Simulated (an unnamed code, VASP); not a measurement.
**Two plane-wave programs on BN**

The input POSCAR:

```
BN
1.0
    2.5439499996      0.0000000000      0.0000000000
   -1.2719749998      2.2031253256      0.0000000000
    0.0000000000      0.0000000000      4.2919716483
B N
2 2
Direct
    0.3333333333      0.6666666667     -0.0001346901
    0.6666666667      0.3333333333      0.4998653099
    0.3333333333      0.6666666667      0.3751346901
    0.6666666667      0.3333333333      0.8751346901
```

The input INCAR.step1:

```
SYSTEM = BN
PREC = Accurate ; ENCUT = 520
EDIFF = 1E-5 ; ISMEAR = 0
SIGMA = 0.01 ; LREAL = .FALSE.
LASPH = .TRUE. ; NELM = 60
ALGO = Normal ; ISIF = 2
LWAVE = .TRUE. ; NBANDS = 16
GGA = PE
```

Contents of INCAR.step2:

```
SYSTEM = BN
PREC = Accurate ; ENCUT = 520
EDIFF = 1E-6 ; ISMEAR = 0
SIGMA = 0.01 ; LREAL = .FALSE.
LASPH = .TRUE. ; NELM = 60
ALGO = Normal ; ISIF = 2
LWAVE = .FALSE. ; LCHARG = .TRUE.
GGA = PE ; LHFCALC = .TRUE.
HFSCREEN = 0.2079 ; PRECFOCK = Normal
LELF = .TRUE. ; LVHAR = .TRUE.
NBANDS = 16 ; ISTART = 1
```

Contents of KPOINTS:

```
regular mesh
0
G
  9 9 4
  0 0 0
```

Input for the unnamed code:

```yaml
crystal:
  lattice:
    - [2.5439499996, 0.0, 0.0]
    - [-1.2719749998, 2.2031253256, 0.0]
    - [0.0, 0.0, 4.2919716483]
  atoms:
    - { symbol: B, position: [0.3333333333, 0.6666666667, -0.0001346901] }
    - { symbol: B, position: [0.6666666667, 0.3333333333, 0.4998653099] }
    - { symbol: "N", position: [0.3333333333, 0.6666666667, 0.3751346901] }
    - { symbol: "N", position: [0.6666666667, 0.3333333333, 0.8751346901] }
kpoints:
  mp_grid: { grid: [9, 9, 4] }
  band_path:
    path:
      - [0.0, 0.0, 0.0]
      - [0.5, 0.0, 0.0]
      - [0.3333333333, 0.3333333333, 0.0]
      - [0.0, 0.0, 0.5]
      - [0.5, 0.0, 0.5]
      - [0.3333333333, 0.3333333333, 0.5]
      - [0.1, 0.0, 0.0]
    npoints: 1
hamiltonian:
  xc: hse06
scf:
  occupations: { method: fixed }
  n_extra_bands: 5
output:
  forces: true
  stress: true
  eigenvalues: true
```

Change from the starting cell: uniaxial_z strain +2.0%.

Alike in both runs: task single point; functional HSE06; k mesh 9 × 9 × 4; no spin polarisation.

|  | VASP | unnamed code |
| --- | --- | --- |
| version | VASP 6.6.1 | unnamed code |
| potentials or method | VASP PAW PBE potentials, release 64 (B, N) | plane waves, PAW |
| plane-wave cutoff (eV) | 520 | 420 |
| occupations | gaussian, width 0.01 eV | fixed |
| valence electrons in the cell | 16 | 16 |

|  | VASP | unnamed code | unnamed code less VASP |
| --- | --- | --- | --- |
| gap on the k mesh at the Fermi level (eV) | 6.52 | 6.54 | +0.018 |
| pressure (GPa) | -11.2 | -11.7 | -0.43 |
| traceless stress, the component that is largest in VASP (GPa) | -12.88 | -12.74 | +0.142 |
| rms of the force components (eV/Å) | 0.010 | 0.005 | -0.0046 |

Atom by atom the forces differ by 0.005 eV/Å (rms over components). The unnamed code's warnings: stress exchange threshold loose, stress scf threshold loose.

Run times:

- unnamed code: 12 s of wall time on 1 NVIDIA H100 GPU, with 2 threads of an AMD EPYC 7R13 (Zen 3).

Each time is that of a single run on a shared host, so it is rough. A time includes anything else that the run computed. The unnamed code was a development build. These times show the scale of the cost.
